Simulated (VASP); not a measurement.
# Mg2W2Se (a cell with a defect) in VASP: single point with r2SCAN

Aim: the single point of Mg2W2Se (a cell with a defect) with r2SCAN.

All numbers are computed with VASP 6.6.1; they aren't measurements. Logs are shortened: lines on timing, memory, paths and dates and some standing lists are left out, and cuts for length are marked.

## 1. The cell of the first run

The cell holds a defect, 5 atoms: a = 5.387 Å, b = 6.428 Å, c = 5.368 Å, α = 88.50°, β = 89.79°, γ = 93.49°.

## 2. Single point, r2SCAN

The input, POSCAR:

```
Mg2W2Se
1.0
    5.3843380000     -0.1628430000     -0.0054080000
   -0.1969430000      6.4248610000      0.0834160000
    0.0269200000      0.0715220000      5.3671390000
W Mg Se
2 2 1
Direct
    0.0348530000      0.1956270000      0.2250080000
    0.0051960000      0.8109170000      0.7410370000
    0.5133970000      0.6537740000      0.2739740000
    0.4910110000      0.3128070000      0.7055950000
    0.9149400000      0.3997670000      0.7954830000
```

The input, INCAR.step1:

```
SYSTEM = Mg2W2Se
  PREC = Accurate
  ENCUT = 580
  ISMEAR = -1
  SIGMA = 0.1
  LREAL = .False.
  LASPH = .True.
  NELM = 120
  NBANDS = 27
  GGA = PE
  ALGO = Normal
  EDIFF = 1E-5
  LWAVE = .True.
  LCHARG = .False.
  GGA_COMPAT = .False.
```

The input, INCAR.step2:

```
SYSTEM = Mg2W2Se
  PREC = Accurate
  ENCUT = 580
  EDIFF = 1E-6
  ISMEAR = -1
  SIGMA = 0.1
  LREAL = .False.
  LASPH = .True.
  NELM = 120
  ALGO = Normal
  ISIF = 2
  LWAVE = .False.
  LCHARG = .True.
  METAGGA = R2SCAN
  LMIXTAU = .True.
  LELF = .True.
  LVHAR = .True.
  NBANDS = 27
  ISTART = 1
  GGA_COMPAT = .False.
```

The input, KPOINTS:

```
Automatic mesh
0
Gamma
  4 3 4
  0.5 0 0
```

Potentials or basis: VASP PAW PBE potentials, release 64 (W_sv, Mg, Se).

Command:

```console
$ cat potpaw_PBE.64/W_sv/POTCAR potpaw_PBE.64/Mg/POTCAR potpaw_PBE.64/Se/POTCAR > POTCAR
$ cp INCAR.step1 INCAR
$ mpirun -np 1 vasp_std > vasp.out
$ cp INCAR.step2 INCAR
$ mpirun -np 1 vasp_std > vasp.out
```

OUTCAR:

```text
SYSTEM = Mg2W2Se
   PREC = Accurate
   ENCUT = 580
   EDIFF = 1E-6
   ISMEAR = -1
   LREAL = .False.
   LASPH = .True.
   NELM = 120
   ISIF = 2
   METAGGA = R2SCAN
   ISTART = 1

 ion  position               nearest neighbor table
   1  0.035  0.196  0.225-   5 2.72
   2  0.005  0.811  0.741-   5 2.67
   3  0.513  0.654  0.274-   4 3.14
   4  0.491  0.313  0.706-   5 2.37   3 3.14   5 3.22
   5  0.915  0.400  0.795-   4 2.37   2 2.67   1 2.72   4 3.22

  LATTYP: Found a triclinic cell.
 ALAT       =     8.1319137702
 B/A-ratio  =     0.6624274189
 C/A-ratio  =     0.6600762358
 COS(alpha) =     0.0036062701
 COS(beta)  =     0.0230517116
 COS(gamma) =     0.6143255646

  Lattice vectors:

 A1 = (  -5.1873950000,  -6.2620180000,  -0.0780080000)
 A2 = (  -5.3843380000,   0.1628430000,   0.0054080000)
 A3 = (  -0.0269200000,  -0.0715220000,  -5.3671390000)

Analysis of symmetry for initial positions (statically):
=====================================================================
 Subroutine PRICEL returns:
 Original cell was already a primitive cell.

 Routine SETGRP: Setting up the symmetry group for a
 triclinic supercell.

 Subroutine GETGRP returns: Found  1 space group operations
 (whereof  1 operations were pure point group operations)
 out of a pool of  2 trial point group operations.

The static configuration has the point symmetry C_1 .

Analysis of symmetry for dynamics (positions and initial velocities):
=====================================================================
 Subroutine PRICEL returns:
 Original cell was already a primitive cell.

 Routine SETGRP: Setting up the symmetry group for a
 triclinic supercell.

 Subroutine GETGRP returns: Found  1 space group operations
 (whereof  1 operations were pure point group operations)
 out of a pool of  2 trial point group operations.

The dynamic configuration has the point symmetry C_1 .

 Subroutine INISYM returns: Found  1 space group operations
 (whereof  1 operations are pure point group operations),
 and found     1 'primitive' translations

----------------------------------------------------------------------------------------

                                     Primitive cell

  volume of cell :     185.4652

  direct lattice vectors                    reciprocal lattice vectors
     5.384338000 -0.162843000 -0.005408000     0.185895575  0.005711401 -0.001008507
    -0.196943000  6.424861000  0.083416000     0.004710395  0.155817045 -0.002100030
     0.026920000  0.071522000  5.367139000     0.000114102 -0.002415951  0.186350628

  length of vectors
     5.386802650  6.428419996  5.367683032     0.185986026  0.155902372  0.186366323

  position of ions in fractional coordinates (direct lattice)
     0.034853000  0.195627000  0.225008000
     0.005196000  0.810917000  0.741037000
     0.513397000  0.653774000  0.273974000
     0.491011000  0.312807000  0.705595000
     0.914940000  0.399767000  0.795483000

  ion indices of the primitive-cell ions
   primitive index   ion index
                 1           1
                 2           2
                 3           3
                 4           4
                 5           5

----------------------------------------------------------------------------------------

 KPOINTS: Automatic mesh

Automatic generation of k-mesh.
 Grid dimensions read from file:
 generate k-points for:    4    3    4

 Generating k-lattice:

  Cartesian coordinates                     Fractional coordinates (reciprocal lattice)
     0.046473894  0.001427850 -0.000252127     0.250000000  0.000000000  0.000000000
     0.001570132  0.051939015 -0.000700010    -0.000000000  0.333333333 -0.000000000
     0.000028525 -0.000603988  0.046587657     0.000000000  0.000000000  0.250000000

  Length of vectors
     0.046496507  0.051967457  0.046591581

  Shift w.r.t. Gamma in fractional coordinates (k-lattice)
     0.500000000  0.000000000  0.000000000

 Subroutine IBZKPT returns following result:
 ===========================================

 Found     24 irreducible k-points:

 Following reciprocal coordinates:
            Coordinates               Weight
  0.125000 -0.000000 -0.000000      2.000000
  0.375000 -0.000000  0.000000      2.000000
  0.125000  0.333333 -0.000000      2.000000
  0.375000  0.333333 -0.000000      2.000000
 -0.375000  0.333333 -0.000000      2.000000
 -0.125000  0.333333 -0.000000      2.000000
[... 16 lines left out ...]
 -0.375000  0.333333  0.500000      2.000000
 -0.125000  0.333333  0.500000      2.000000
   k-points           NKPTS =     24   k-points in BZ     NKDIM =     24   number of bands    NBANDS=     27
   number of dos      NEDOS =    301   number of ions     NIONS =      5
   total plane-waves  NPLWV =  88200
   dimension x,y,z NGX =    42 NGY =   50 NGZ =   42
   dimension x,y,z NGXF=    84 NGYF=  100 NGZF=   84
   ions per type =               2   2   1
   NGX,Y,Z   is equivalent  to a cutoff of  12.96, 12.93, 13.01 a.u.
   NGXF,Y,Z  is equivalent  to a cutoff of  25.92, 25.86, 26.02 a.u.
 SYSTEM =  Mg2W2Se
   PREC   = accura    normal or accurate (medium, high low for compatibility)
   ISTART =      1    job   : 0-new  1-cont  2-samecut
   ICHARG =      0    charge: 1-file 2-atom 10-const
   ISPIN  =      1    spin polarized calculation?
   LNONCOLLINEAR =      F non collinear calculations
   LSORBIT =      F    spin-orbit coupling
   LASPH  =      T    aspherical Exc in radial PAW
   ENCUT  =  580.0 eV  42.63 Ry    6.53 a.u.  10.58 12.62 10.54*2*pi/ulx,y,z
   NELM   =    120;   NELMIN=  2; NELMDL=  0     # of ELM steps
   EDIFF  = 0.1E-05   stopping-criterion for ELM
   LREAL  =      F    real-space projection
   EDIFFG = 0.1E-04   stopping-criterion for IOM
   NSW    =      0    number of steps for IOM
   IBRION =     -1    ionic relax: 0-MD 1-quasi-New 2-CG
   NFREE  =      0    steps in history (QN), initial steepest desc. (CG)
   ISIF   =      2    stress and relaxation
   ISYM   =      2    0-nonsym 1-usesym 2-fastsym
   POTIM  = 0.5000    time-step for ionic-motion
   TEBEG  =    0.0;   TEEND  =   0.0 temperature during run
   PSTRESS=    0.0 pullay stress
   NELECT =      38.0000    total number of electrons
   NUPDOWN=      -1.0000    fix difference up-down
   EMIN   =  10.00;   EMAX   =-10.00  energy-range for DOS
   EFERMI =   0.00;   METHOD = LEGACY
   ISMEAR =    -1;   SIGMA  =   0.10  broadening in eV -4-tet -1-fermi 0-gaus
   EFERMI_NEDOS =   21; number of points for ismear=-14 and -15
   IALGO  =     38    algorithm
   IMIX   =      4    mixing-type and parameters
     AMIX     =   0.40;   BMIX     =  1.00
     AMIX_MAG =   1.60;   BMIX_MAG =  1.00
  volume/ion in A,a.u.               =      37.09       250.32
  Fermi-wavevector in a.u.,A,eV,Ry     =   0.965121  1.823815 12.673271  0.931459
  Thomas-Fermi vector in A             =   2.094811
   LORBIT       =      0    0 simple, 1 ext, 2 COOP (PROOUT), +10 PAW based schemes
   METAGGA = R2SCAN    functional components
   LHFCALC =     F    Hartree Fock is set to
   AEXX    =    0.0000 exact exchange contribution
   IVDW    =     0    specifies the selected vdW correction
   LEPSILON=     F    determine dielectric tensor
   LRPA    =     F    only Hartree local field effects (RPA)
 non-spin polarized calculation
  energy-cutoff  :      580.00
  volume of cell :      185.47
 maximum number of plane-waves:      5901
 NGX is ok and might be reduce to    42
   NGX = 21   NGY = 25   NGZ = 21

 number of electron      38.0000002 magnetization

 Free energy of the ion-electron system (eV)
  ---------------------------------------------------
  ext. energy  EPLUGINS =         0.00000000
  ---------------------------------------------------
  free energy    TOTEN  =      -111.85264421 eV

  energy without entropy =     -111.55215510  energy(sigma->0) =     -111.70239965

 E-fermi :   1.4309     XC(G=0):  -8.4627

 val. band max:        1.4180356788   @ k =   0.3750  -0.0000   0.0000
 cond. band min:       1.4385369039   @ k =   0.1250  -0.0000  -0.0000
 fundamental gap:      0.0205012251
 Fermi energy:         1.4308779993

 k-point     1 :       0.1250   -0.0000   -0.0000
  band No.  band energies     occupation
      1     -75.0693      2.00000
      2     -75.0589      2.00000
      3     -38.6017      2.00000
      4     -38.5648      2.00000
      5     -38.5061      2.00000
      6     -38.4926      2.00000
[... 19 lines left out ...]
     26       3.7887      0.00000
     27       4.5669      0.00000

 k-point     2 :       0.3750   -0.0000    0.0000
  band No.  band energies     occupation
      1     -75.0693      2.00000
      2     -75.0589      2.00000
      3     -38.6016      2.00000
      4     -38.5648      2.00000
      5     -38.5061      2.00000
      6     -38.4927      2.00000
[... 19 lines left out ...]
     26       3.7166      0.00000
     27       4.2355      0.00000

 k-point     3 :       0.1250    0.3333   -0.0000
  band No.  band energies     occupation
      1     -75.0693      2.00000
      2     -75.0588      2.00000
      3     -38.6013      2.00000
      4     -38.5651      2.00000
      5     -38.5060      2.00000
      6     -38.4926      2.00000
[... 19 lines left out ...]
     26       3.9602      0.00000
     27       4.3262      0.00000

 k-point     4 :       0.3750    0.3333   -0.0000
  band No.  band energies     occupation
      1     -75.0693      2.00000
      2     -75.0588      2.00000
      3     -38.6013      2.00000
      4     -38.5651      2.00000
      5     -38.5060      2.00000
      6     -38.4927      2.00000
[... 19 lines left out ...]
     26       3.8341      0.00000
     27       4.4627      0.00000
[... 516 lines left out ...]
      4     -38.5653      2.00000
      5     -38.5036      2.00000
      6     -38.4938      2.00000
[... 19 lines left out ...]
     26       3.3568      0.00000
     27       3.8546      0.00000

 k-point    23 :      -0.3750    0.3333    0.5000
  band No.  band energies     occupation
      1     -75.0693      2.00000
      2     -75.0589      2.00000
      3     -38.6020      2.00000
      4     -38.5653      2.00000
      5     -38.5036      2.00000
      6     -38.4938      2.00000
[... 19 lines left out ...]
     26       3.0427      0.00000
     27       3.5103      0.00000

 k-point    24 :      -0.1250    0.3333    0.5000
  band No.  band energies     occupation
      1     -75.0693      2.00000
      2     -75.0589      2.00000
      3     -38.6020      2.00000
      4     -38.5653      2.00000
      5     -38.5036      2.00000
      6     -38.4938      2.00000
[... 19 lines left out ...]
     26       3.4899      0.00000
     27       4.2272      0.00000

------------------------ aborting loop because EDIFF is reached ----------------------------------------

  FORCE on cell =-STRESS in cart. coord.  units (eV):
  Direction    XX          YY          ZZ          XY          YZ          ZX
  --------------------------------------------------------------------------------------
  -------------------------------------------------------------------------------------
  Total       -7.7168454    -19.3007281    -19.2794418     -1.3424499      0.4583609      0.1420161
  in kB      -66.6634833   -166.7331259   -166.5492407    -11.5970170      3.9596403      1.2268339
  external PRESSURE =    -133.3152833 kB  Pullay stress =       0.0000000 kB

 VOLUME and BASIS-vectors are now :
 -----------------------------------------------------------------------------
  energy-cutoff  :      580.00
  volume of cell :      185.47
      direct lattice vectors                 reciprocal lattice vectors
     5.384338000 -0.162843000 -0.005408000     0.185895575  0.005711401 -0.001008507
    -0.196943000  6.424861000  0.083416000     0.004710395  0.155817045 -0.002100030
     0.026920000  0.071522000  5.367139000     0.000114102 -0.002415951  0.186350628

 POSITION                                       TOTAL-FORCE (eV/Angst)
 -----------------------------------------------------------------------------------
      0.15519      1.26729      1.22378         0.309009     -1.062189     -0.477589
     -0.11178      5.26218      4.04486        -0.089039      0.629121      0.114250
      2.64292      4.13640      1.52222        -0.120759      0.427947     -0.061176
      2.60116      1.98025      3.81046        -2.080736     -0.840794     -0.417035
      4.86903      2.47635      4.29787         1.981525      0.845915      0.841549
 -----------------------------------------------------------------------------------
    total drift:                                0.000351      0.000730      0.000472

  FREE ENERGIE OF THE ION-ELECTRON SYSTEM (eV)
  ---------------------------------------------------
  free  energy   TOTEN  =      -111.8526442126 eV

  energy  without entropy=     -111.5521550952  energy(sigma->0) =     -111.70239965
```

Run time: 15 min. Hardware: 1 thread of Intel Xeon 8259CL, shared host; peak memory 0.41 GiB.

What came out:

```
Free energy            : -111.8526 eV
Pressure               : -13.3 GPa
Largest force          : 2.313 eV/Å
Band gap on the k mesh : zero (band 19 reaches 1.47 eV, above the bottom of band 20 at 1.37 eV)
```

Forces in eV/Å, atoms in the order of the input:
```
W    0.309 -1.062 -0.478
W   -0.089  0.629  0.114
Mg  -0.121  0.428 -0.061
Mg  -2.081 -0.841 -0.417
Se   1.982  0.846  0.842
```

Caveat: the PAW data sets were made with another functional, which shifts forces and pressure a little; spin-orbit coupling is left out, which moves the levels of the heavy elements.
